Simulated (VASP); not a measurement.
Set up this calculation in VASP 6.6.1, as the native input.

```yaml
Task: single point
Functional: PBEsol
Potentials_or_basis: VASP PAW PBE potentials, release 64 (Y_sv, Al, N)
Cutoff: 520 eV
k_mesh: 4 × 3 × 3
Occupations: gaussian, width 0.1 eV
Spin: no spin polarisation
Dipole_correction: no
Further_INCAR_settings: LREAL = Auto; ALGO = Normal; EDIFF = 1e-07; NBANDS = 54
```

The structure of YAl3N4 lies in POSCAR:

```
YAl3N4
1.0
    0.0000000000      0.0000000000     -5.0865574400
    3.1789707500      5.5061388600      0.0000000000
    3.1789707500     -5.5061388600      0.0000000000
Y Al N
2 6 8
Direct
    0.0000000000      0.1666666700      0.3333333300
    0.5000000000      0.3333333300      0.6666666700
    0.0000000000      0.1666666700      0.8333333300
    0.0000000000      0.6666666700      0.3333333300
    0.0000000000      0.6666666700      0.8333333300
    0.5000000000      0.3333333300      0.1666666700
    0.5000000000      0.8333333300      0.6666666700
    0.5000000000      0.8333333300      0.1666666700
    0.6200000000      0.1666666700      0.3333333300
    0.6200000000      0.1666666700      0.8333333300
    0.6200000000      0.6666666700      0.3333333300
    0.6200000000      0.6666666700      0.8333333300
    0.1200000000      0.3333333300      0.6666666700
    0.1200000000      0.3333333300      0.1666666700
    0.1200000000      0.8333333300      0.6666666700
    0.1200000000      0.8333333300      0.1666666700
```

These files were run (other wordings do the same):

INCAR

```
SYSTEM = YAl3N4
ALGO = Normal
EDIFF = 1E-7
ENCUT = 520
GGA = PS
ISIF = 2
ISMEAR = 0
LASPH = .True.
LCHARG = .False.
LREAL = Auto
LWAVE = .False.
NBANDS = 54
NELM = 60
PREC = Accurate
SIGMA = 0.1
```

KPOINTS

```
k-points
0
Gamma
  4 3 3
  0 0 0
```

Potentials or basis: VASP PAW PBE potentials, release 64 (Y_sv, Al, N).

The run is started by

```console
$ cat potpaw_PBE.64/Y_sv/POTCAR potpaw_PBE.64/Al/POTCAR potpaw_PBE.64/N/POTCAR > POTCAR
$ mpirun -np 1 vasp_std > vasp.out
```

Results of the run:

| Quantity | Value |
| --- | --- |
| Pressure | 26.5 GPa |
| Largest force | 8.140 eV/Å |
| Band gap on the k mesh | 2.87 eV (least direct gap 3.16 eV) |

Caveat: the cell stands under pressure; the PAW data sets were made with another functional, which shifts forces and pressure a little.

It took 2.6 min on 1 thread of Intel(R) Xeon(R) 6975P-C (Granite Rapids), on a shared host, peak memory 0.33 GiB.
